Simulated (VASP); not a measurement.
Wanted: the native input for a VASP 6.6.1 run.

```
Task                               : single point
Functional                         : HSE06
Potentials or basis                : VASP PAW PBE potentials, release 64 (Ca_sv, Se)
Cutoff                             : 520 eV
k mesh                             : 6 × 6 × 6
Occupations                        : gaussian, width 0.01 eV
Spin                               : no spin polarisation
Dipole correction                  : no
Grid for exact exchange (PRECFOCK) : Normal
Further INCAR settings             : ALGO = Normal; EDIFF = 1e-07; NBANDS = 15
Share of exact exchange            : 0.25
Screening parameter                : 0.2079 1/Å
```

The system is CaSe.

```
Ca Se
1.0
     0.00000    3.08624    2.92839
     3.08624    0.00000    2.92839
     3.08624    3.08624    0.00000
Ca Se
1 1
Direct
  0.00000 0.00000 0.00000
  0.50000 0.50000 0.50000
```

This cell differs from its parent crystal: epitaxial xy strain +4.0%.

These files were run (other wordings do the same):

POSCAR

```
CaSe
1.0
    0.0000000000      3.0862365148      2.9283868856
    3.0862365148      0.0000000000      2.9283868856
    3.0862365148      3.0862365148      0.0000000000
Ca Se
1 1
Direct
    0.0000000000      0.0000000000      0.0000000000
    0.5000000000      0.5000000000      0.5000000000
```

INCAR.step1

```
SYSTEM = CaSe
PREC = Accurate
ENCUT = 520
EDIFF = 1E-5
ISMEAR = 0
SIGMA = 0.01
LREAL = .FALSE.
LASPH = .TRUE.
NELM = 60
ALGO = Normal
ISIF = 2
LWAVE = .TRUE.
NBANDS = 15
GGA = PE
KPAR = 2
```

INCAR.step2

```
SYSTEM = CaSe
PREC = Accurate
ENCUT = 520
EDIFF = 1E-7
ISMEAR = 0
SIGMA = 0.01
LREAL = .FALSE.
LASPH = .TRUE.
NELM = 60
ALGO = Normal
ISIF = 2
LWAVE = .FALSE.
LCHARG = .TRUE.
GGA = PE
LHFCALC = .TRUE.
HFSCREEN = 0.2079
PRECFOCK = Normal
LVHAR = .TRUE.
NBANDS = 15
ISTART = 1
KPAR = 2
```

KPOINTS

```
Automatic mesh
0
G
  6 6 6
  0 0 0
```

Potentials or basis: VASP PAW PBE potentials, release 64 (Ca_sv, Se).

Command:

```console
$ cat potpaw_PBE.64/Ca_sv/POTCAR potpaw_PBE.64/Se/POTCAR > POTCAR
$ cp INCAR.step1 INCAR
$ mpirun -np 2 vasp_std > vasp.out
$ cp INCAR.step2 INCAR
$ mpirun -np 2 vasp_std > vasp.out
```

It gave:

- Pressure: -2.4 GPa
- Band gap on the k mesh: 3.12 eV (least direct gap 3.80 eV)

Caveat: the cell differs from its parent crystal (epitaxial xy strain +4.0%); the PAW data sets were made with another functional, which shifts forces and pressure a little.

Run time: 32 min on 2 MPI ranks on AMD EPYC 9R45 96-Core Processor (Zen 5), on a shared host, peak memory 0.29 GiB a rank.
